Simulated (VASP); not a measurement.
# Al in VASP: single point with LDA

Aim: the single point of Al with LDA.

All numbers are computed with VASP 6.6.1; they aren't measurements. Logs are shortened: lines on timing, memory, paths and dates and some standing lists are left out, and cuts for length are marked.

**1. The cell of the first run**

The cell holds a slab with vacuum, 4 atoms: a = 2.883 Å, b = 2.883 Å, c = 29.378 Å, α = 90.00°, β = 90.00°, γ = 120.00°.

**2. Single point, LDA**

The input, INCAR:

```
SYSTEM = Al
PREC     = Accurate       ! precision mode
ENCUT    = 400            ! plane-wave cutoff, eV
EDIFF    = 1E-6           ! SCF threshold, eV
ISMEAR   = 1              ! smearing method
SIGMA    = 0.1            ! smearing width, eV
LREAL    = .FALSE.        ! projectors in reciprocal space
LASPH    = .TRUE.         ! aspherical terms in the spheres
NELM     = 120            ! most SCF steps
ALGO     = Normal         ! electronic algorithm
ISIF     = 2              ! what is computed and relaxed
LWAVE    = .FALSE.        ! write WAVECAR
LCHARG   = .FALSE.        ! write CHGCAR
LDIPOL   = .TRUE.       
IDIPOL   = 3            
DIPOL    = 0.5 0.5 0.680
GGA      = CA             ! functional
NBANDS   = 14             ! bands
GGA_COMPAT= .FALSE.      
NELMDL   = -8
```

The input, KPOINTS:

```
regular mesh
0
G
  15 15 1
  0 0 0
```

The input, POSCAR:

```
Al
1.0
    1.4417098911      2.4971147811      0.0000000000
   -2.8834197822      0.0000000000      0.0000000000
    0.0000000000      0.0000000000     29.3775404144
Al
4
Direct
    0.6666666667      0.3333333333      0.5640452600
    0.3333333333      0.6666666667      0.6422084044
    0.0000000000      0.0000000000      0.7179637270
    0.6666666667      0.3333333333      0.7953936476
```

Potentials or basis: VASP PAW LDA potentials, release 64 (Al).

Run with:

```
> cat potpaw_LDA.64/Al/POTCAR > POTCAR
> mpirun -np 1 vasp_std > vasp.out
```

OUTCAR:

```text
SYSTEM = Al
   PREC = Accurate
   ENCUT = 400
   EDIFF = 1E-6
   ISMEAR = 1
   LREAL = .FALSE.
   LASPH = .TRUE.
   NELM = 120
   ISIF = 2
   GGA = CA
   NELMDL = -8

 ion  position               nearest neighbor table
   1  0.667  0.333  0.564-   2 2.84   2 2.84   2 2.84
   2  0.333  0.667  0.642-   3 2.78   3 2.78   3 2.78   1 2.84   1 2.84   1 2.84
   3  0.000  0.000  0.718-   2 2.78   2 2.78   2 2.78   4 2.82   4 2.82   4 2.82
   4  0.667  0.333  0.795-   3 2.82   3 2.82   3 2.82

  LATTYP: Found a hexagonal cell.
 ALAT       =     2.8834197821
 C/A-ratio  =    10.1884368680

  Lattice vectors:

 A1 = (   1.4417098911,   2.4971147811,   0.0000000000)
 A2 = (  -2.8834197822,   0.0000000000,   0.0000000000)
 A3 = (   0.0000000000,   0.0000000000,  29.3775404144)

Analysis of symmetry for initial positions (statically):
=====================================================================
 Subroutine PRICEL returns:
 Original cell was already a primitive cell.

 Routine SETGRP: Setting up the symmetry group for a
 hexagonal supercell.

 Subroutine GETGRP returns: Found  6 space group operations
 (whereof  6 operations were pure point group operations)
 out of a pool of 24 trial point group operations.

The static configuration has the point symmetry C_3v.

Analysis of symmetry for dynamics (positions and initial velocities):
=====================================================================
 Subroutine PRICEL returns:
 Original cell was already a primitive cell.

 Routine SETGRP: Setting up the symmetry group for a
 hexagonal supercell.

 Subroutine GETGRP returns: Found  6 space group operations
 (whereof  6 operations were pure point group operations)
 out of a pool of 24 trial point group operations.

The dynamic configuration has the point symmetry C_3v.

 Subroutine INISYM returns: Found  6 space group operations
 (whereof  6 operations are pure point group operations),
 and found     1 'primitive' translations

----------------------------------------------------------------------------------------

                                     Primitive cell

  volume of cell :     211.5251

  direct lattice vectors                    reciprocal lattice vectors
     1.441709891  2.497114781  0.000000000     0.000000000  0.400462168  0.000000000
    -2.883419782  0.000000000  0.000000000    -0.346810411  0.200231084  0.000000000
     0.000000000  0.000000000 29.377540414     0.000000000  0.000000000  0.034039609

  length of vectors
     2.883419782  2.883419782 29.377540414     0.400462168  0.400462168  0.034039609

  position of ions in fractional coordinates (direct lattice)
     0.666666667  0.333333333  0.564045260
     0.333333333  0.666666667  0.642208404
     0.000000000  0.000000000  0.717963727
     0.666666667  0.333333333  0.795393648

  ion indices of the primitive-cell ions
   primitive index   ion index
                 1           1
                 2           2
                 3           3
                 4           4

----------------------------------------------------------------------------------------

 KPOINTS: regular mesh

Automatic generation of k-mesh.
 Grid dimensions read from file:
 generate k-points for:   15   15    1

 Generating k-lattice:

  Cartesian coordinates                     Fractional coordinates (reciprocal lattice)
     0.000000000  0.026697478  0.000000000     0.066666667  0.000000000  0.000000000
    -0.023120694  0.013348739  0.000000000     0.000000000  0.066666667  0.000000000
     0.000000000  0.000000000  0.034039609     0.000000000  0.000000000  1.000000000

  Length of vectors
     0.026697478  0.026697478  0.034039609

  Shift w.r.t. Gamma in fractional coordinates (k-lattice)
     0.000000000  0.000000000  0.000000000

 Subroutine IBZKPT returns following result:
 ===========================================

 Found     27 irreducible k-points:

 Following reciprocal coordinates:
            Coordinates               Weight
  0.000000  0.000000  0.000000      1.000000
  0.066667  0.000000  0.000000      6.000000
  0.133333  0.000000  0.000000      6.000000
  0.200000  0.000000  0.000000      6.000000
  0.266667  0.000000  0.000000      6.000000
  0.333333  0.000000  0.000000      6.000000
[... 16 lines left out ...]
  0.333333  0.200000  0.000000     12.000000
  0.400000  0.200000  0.000000      6.000000
 [... further k-points ...]
   k-points           NKPTS =     27   k-points in BZ     NKDIM =     27   number of bands    NBANDS=     14
   number of dos      NEDOS =    301   number of ions     NIONS =      4
   total plane-waves  NPLWV =  76800
   dimension x,y,z NGX =    20 NGY =   20 NGZ =  192
   dimension x,y,z NGXF=    40 NGYF=   40 NGZF=  384
   ions per type =               4
   NGX,Y,Z   is equivalent  to a cutoff of  11.53, 11.53, 10.87 a.u.
   NGXF,Y,Z  is equivalent  to a cutoff of  23.06, 23.06, 21.73 a.u.
 SYSTEM =  Al
   PREC   = accura    normal or accurate (medium, high low for compatibility)
   ISTART =      0    job   : 0-new  1-cont  2-samecut
   ICHARG =      2    charge: 1-file 2-atom 10-const
   ISPIN  =      1    spin polarized calculation?
   LNONCOLLINEAR =      F non collinear calculations
   LSORBIT =      F    spin-orbit coupling
   LASPH  =      T    aspherical Exc in radial PAW
   ENCUT  =  400.0 eV  29.40 Ry    5.42 a.u.   4.70  4.70 47.91*2*pi/ulx,y,z
   NELM   =    120;   NELMIN=  2; NELMDL= -8     # of ELM steps
   EDIFF  = 0.1E-05   stopping-criterion for ELM
   LREAL  =      F    real-space projection
   EDIFFG = 0.1E-04   stopping-criterion for IOM
   NSW    =      0    number of steps for IOM
   IBRION =     -1    ionic relax: 0-MD 1-quasi-New 2-CG
   NFREE  =      0    steps in history (QN), initial steepest desc. (CG)
   ISIF   =      2    stress and relaxation
   ISYM   =      2    0-nonsym 1-usesym 2-fastsym
   POTIM  = 0.5000    time-step for ionic-motion
   TEBEG  =    0.0;   TEEND  =   0.0 temperature during run
   PSTRESS=    0.0 pullay stress
   NELECT =      12.0000    total number of electrons
   NUPDOWN=      -1.0000    fix difference up-down
   EMIN   =  10.00;   EMAX   =-10.00  energy-range for DOS
   EFERMI =   0.00;   METHOD = LEGACY
   ISMEAR =     1;   SIGMA  =   0.10  broadening in eV -4-tet -1-fermi 0-gaus
   EFERMI_NEDOS =   21; number of points for ismear=-14 and -15
   IALGO  =     38    algorithm
   IMIX   =      4    mixing-type and parameters
     AMIX     =   0.40;   BMIX     =  1.00
     AMIX_MAG =   1.60;   BMIX_MAG =  1.00
  volume/ion in A,a.u.               =      52.88       356.86
  Fermi-wavevector in a.u.,A,eV,Ry     =   0.629044  1.188722  5.383783  0.395697
  Thomas-Fermi vector in A             =   1.691198
   LORBIT       =      0    0 simple, 1 ext, 2 COOP (PROOUT), +10 PAW based schemes
   GGA     = CA    functional components
   LHFCALC =     F    Hartree Fock is set to
   AEXX    =    0.0000 exact exchange contribution
   IVDW    =     0    specifies the selected vdW correction
   LEPSILON=     F    determine dielectric tensor
   LRPA    =     F    only Hartree local field effects (RPA)
 non-spin polarized calculation
 Methfessel and Paxton  Order N= 1 SIGMA  =   0.10
  energy-cutoff  :      400.00
  volume of cell :      211.53
 maximum number of plane-waves:      3887
 NGX is ok and might be reduce to    20

 dipolmoment           0.000000      0.000000     -0.001647 electrons x Angstroem

 number of electron      12.0000000 magnetization

 dipolmoment           0.000000      0.000000      0.000357 electrons x Angstroem

 Free energy of the ion-electron system (eV)
  ---------------------------------------------------
  ext. energy  EPLUGINS =         0.00000000
  ---------------------------------------------------
  free energy    TOTEN  =       -15.81156154 eV

  energy without entropy =      -15.80994371  energy(sigma->0) =      -15.81102226

 E-fermi :  -0.3712     XC(G=0):  -3.8797

 val. band max:       -0.3886137497   @ k =   0.2667   0.2667   0.0000
 cond. band min:      -0.3274052490   @ k =   0.2667   0.2000   0.0000
 fundamental gap:      0.0612085007
 Fermi energy:        -0.3712036912

 k-point     1 :       0.0000    0.0000    0.0000
  band No.  band energies     occupation
      1     -11.2246      2.00000
      2     -10.0484      2.00000
      3      -8.3828      2.00000
      4      -5.9945      2.00000
      5      -3.5751      2.00000
      6      -0.5707      2.01626
      7       1.9148      0.00000
      8       3.3159      0.00000
      9       3.7344      0.00000
     10       4.3308      0.00000
     11       4.4169      0.00000
     12       5.7112      0.00000
     13       5.7715      0.00000
     14       7.5881      0.00000

 k-point     2 :       0.0667    0.0000    0.0000
  band No.  band energies     occupation
      1     -11.1196      2.00000
      2      -9.9441      2.00000
      3      -8.2793      2.00000
      4      -5.8912      2.00000
      5      -3.4769      2.00000
      6      -0.4726      2.05311
      7       2.0130      0.00000
      8       3.4187      0.00000
      9       3.8404      0.00000
     10       4.4333      0.00000
     11       4.5211      0.00000
     12       5.8114      0.00000
     13       5.8685      0.00000
     14       7.6417      0.00000

 k-point     3 :       0.1333    0.0000    0.0000
  band No.  band energies     occupation
      1     -10.8052      2.00000
      2      -9.6315      2.00000
      3      -7.9694      2.00000
      4      -5.5818      2.00000
      5      -3.1824      2.00000
      6      -0.1811     -0.02175
      7       2.3003      0.00000
      8       3.7205      0.00000
      9       4.1561      0.00000
     10       4.7252      0.00000
     11       4.8243      0.00000
     12       5.6697      0.00000
     13       6.1336      0.00000
     14       6.2116      0.00000
[... 324 lines left out ...]
 k-point    23 :       0.3333    0.2000    0.0000
  band No.  band energies     occupation
      1      -6.1732      2.00000
      2      -5.0323      2.00000
      3      -3.4525      2.00000
      4      -3.1880      2.00000
      5      -2.0678      2.00000
      6      -1.0361      2.00000
      7      -0.4161      1.68139
      8      -0.1781     -0.01986
      9       0.9512     -0.00000
     10       1.3602     -0.00000
     11       2.0778      0.00000
     12       2.7082      0.00000
     13       4.1686      0.00000
     14       4.4320      0.00000

 k-point    24 :       0.4000    0.2000    0.0000
  band No.  band energies     occupation
      1      -4.7807      2.00000
      2      -4.7510      2.00000
      3      -3.6629      2.00000
      4      -3.6474      2.00000
      5      -2.2596      2.00000
      6      -1.7030      2.00000
      7      -0.4572      2.00779
      8       0.0580     -0.00000
      9       0.7055     -0.00000
     10       1.1630     -0.00000
     11       2.4007      0.00000
     12       2.6361      0.00000
     13       2.9113      0.00000
     14       4.7460      0.00000

 [... further k-points ...]

------------------------ aborting loop because EDIFF is reached ----------------------------------------

 vacuum level on the upper side and lower side of the slab       (xc-potential included)        -0.125        -0.132

  FORCE on cell =-STRESS in cart. coord.  units (eV):
  Direction    XX          YY          ZZ          XY          YZ          ZX
  --------------------------------------------------------------------------------------
  -------------------------------------------------------------------------------------
  Total       -2.4271146     -2.4271146     -0.2870348      0.0000000      0.0000000      0.0000000
  in kB      -18.3839591    -18.3839591     -2.1741192      0.0000000      0.0000000      0.0000000
  external PRESSURE =     -12.9806791 kB  Pullay stress =       0.0000000 kB

 VOLUME and BASIS-vectors are now :
 -----------------------------------------------------------------------------
  energy-cutoff  :      400.00
  volume of cell :      211.53
      direct lattice vectors                 reciprocal lattice vectors
     1.441709891  2.497114781  0.000000000     0.000000000  0.400462168  0.000000000
    -2.883419782  0.000000000  0.000000000    -0.346810411  0.200231084  0.000000000
     0.000000000  0.000000000 29.377540414     0.000000000  0.000000000  0.034039609

 POSITION                                       TOTAL-FORCE (eV/Angst)
 -----------------------------------------------------------------------------------
      0.00000      1.66474     16.57026         0.000000     -0.000000      0.095572
     -1.44171      0.83237     18.86650         0.000000     -0.000000     -0.103748
      0.00000      0.00000     21.09201        -0.000000      0.000000      0.043302
      0.00000      1.66474     23.36671         0.000000      0.000000     -0.035126
 -----------------------------------------------------------------------------------
    total drift:                                0.000000     -0.000000      0.000026

  FREE ENERGIE OF THE ION-ELECTRON SYSTEM (eV)
  ---------------------------------------------------
  free  energy   TOTEN  =       -15.8115615411 eV

  energy  without entropy=      -15.8099437053  energy(sigma->0) =      -15.81102226

 vacuum level on the upper side and lower side of the slab         3.648         3.640
```

Wall time 1.7 min (1 thread of Intel Xeon 8481C, shared host); peak memory 0.22 GiB.

What came out:

| Item | Value |
| --- | --- |
| Free energy | -15.8116 eV |
| Largest force | 0.104 eV/Å |
| Band gap on the k mesh | zero (bands 6 and 7 overlap by 1.93 eV) |

Forces in eV/Å, atoms in the order of the input:
```
Al   0.000  0.000  0.096
Al   0.000  0.000 -0.104
Al   0.000  0.000  0.043
Al   0.000  0.000 -0.035
```

The gap in the log of VASP goes by the Fermi energy; the results here count the filled bands.